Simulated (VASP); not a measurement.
Crystal: LiMo2.

```
Li Mo
1.0
     4.51596    0.00000    0.00000
     0.00000    4.56465    0.00000
     0.00000    0.00000    4.89101
Li Mo
2 4
Direct
  0.00000 0.50000 0.00000
  0.50000 0.50000 0.00000
  0.75000 0.25000 0.33333
  0.75000 0.75000 0.33333
  0.25000 0.25000 0.66667
  0.25000 0.75000 0.66667
```

The cell was generated, and may not be a known phase.

```yaml
Program: VASP 6.6.1
Task: relaxation of cell and atoms
Functional: PBE
Potentials_or_basis: VASP PAW PBE potentials, release 64 (Li_sv, Mo_sv)
Cutoff: 600 eV
k_mesh: 4 × 4 × 4
Occupations: gaussian, width 0.1 eV
Spin: no spin polarisation
```

At the start: pressure 14.8 GPa; volume 16.80 Å³/atom.

Task: How do energy, volume and symmetry change on relaxing?

Result: Over 30 steps the energy falls by 810.2 meV/atom and the volume is 19.62 Å³/atom (+16.8 %); space group Pmma (No. 51, to 0.1 Å) before and after.

Step by step:
| step | energy change (eV) | largest force (eV/Å) | pressure (GPa) | volume (Å³) |
| --- | --- | --- | --- | --- |
| 1 | 0.0000 | 3.3336 | 14.82 | 100.82 |
| 2 | -2.4357 | 1.8581 | -8.00 | 124.31 |
| 3 | -2.4515 | 1.9909 | -6.28 | 120.97 |
| 4 | -3.1196 | 0.2960 | 4.09 | 113.66 |
| 5 | -3.1309 | 0.4737 | 2.67 | 114.44 |
| 6 | -3.3331 | 0.3832 | 1.36 | 118.24 |
| 7 | -3.8970 | 0.9599 | -1.67 | 129.60 |
| 8 | -3.1326 | 1.4625 | -2.77 | 151.95 |
| 9 | -4.0736 | 0.8218 | -2.52 | 134.61 |
| 10 | -4.1644 | 0.7589 | -1.67 | 134.96 |
| 11 | -4.2283 | 0.5748 | -0.21 | 135.41 |
| 12 | -4.4223 | 0.2232 | -1.86 | 135.30 |
| 13 | -4.6138 | 0.2647 | -4.45 | 134.95 |
| 14 | -4.6550 | 0.5709 | 0.84 | 124.89 |
| 15 | -4.6881 | 0.5356 | -1.59 | 128.97 |
| 16 | -4.7714 | 0.3865 | 0.62 | 124.89 |
| 17 | -4.7758 | 0.3454 | 1.33 | 123.73 |
| 18 | -4.8251 | 0.0684 | -0.26 | 123.35 |
| 19 | -4.8269 | 0.0528 | -0.52 | 123.27 |
| 20 | -4.8401 | 0.1008 | -0.30 | 122.32 |
| 21 | -4.8407 | 0.1299 | -0.23 | 122.07 |
| 22 | -4.8464 | 0.0968 | -0.21 | 121.33 |
| 23 | -4.8532 | 0.1362 | -0.12 | 119.64 |
| 24 | -4.8536 | 0.1627 | -0.06 | 119.12 |
| 25 | -4.8582 | 0.0987 | 0.13 | 118.22 |
| 26 | -4.8583 | 0.0883 | 0.16 | 118.07 |
| 27 | -4.8611 | 0.0247 | -0.10 | 117.96 |
| 28 | -4.8610 | 0.0281 | -0.11 | 117.95 |
| 29 | -4.8614 | 0.0427 | 0.18 | 117.66 |
| 30 | -4.8614 | 0.0395 | 0.11 | 117.73 |

Final structure:
```
Li Mo
1.0
     4.98732    0.00000    0.00000
     0.00000    4.96846    0.00000
     0.00000    0.00000    4.75128
Li Mo
2 4
Direct
  0.00000 0.50000 0.00000
  0.50000 0.50000 0.00000
  0.75000 0.25652 0.48213
  0.75000 0.74348 0.48213
  0.25000 0.25652 0.51787
  0.25000 0.74348 0.51787
```

Caveat: the cutoff is under 1.25 times the usual one of these potentials, so pressure, stress and relaxed cells hold a basis-set (Pulay) error; the volume moved by over 15 % at a fixed basis, so the end points are rough.

The PBE cell relaxation behind this (6 atoms in its input) took 71 min on one MPI rank of Intel Xeon 6975P-C (Granite Rapids). Launch command: `mpirun -np 1 vasp_std > vasp.out`. The host was shared with other jobs, which can slow a run.
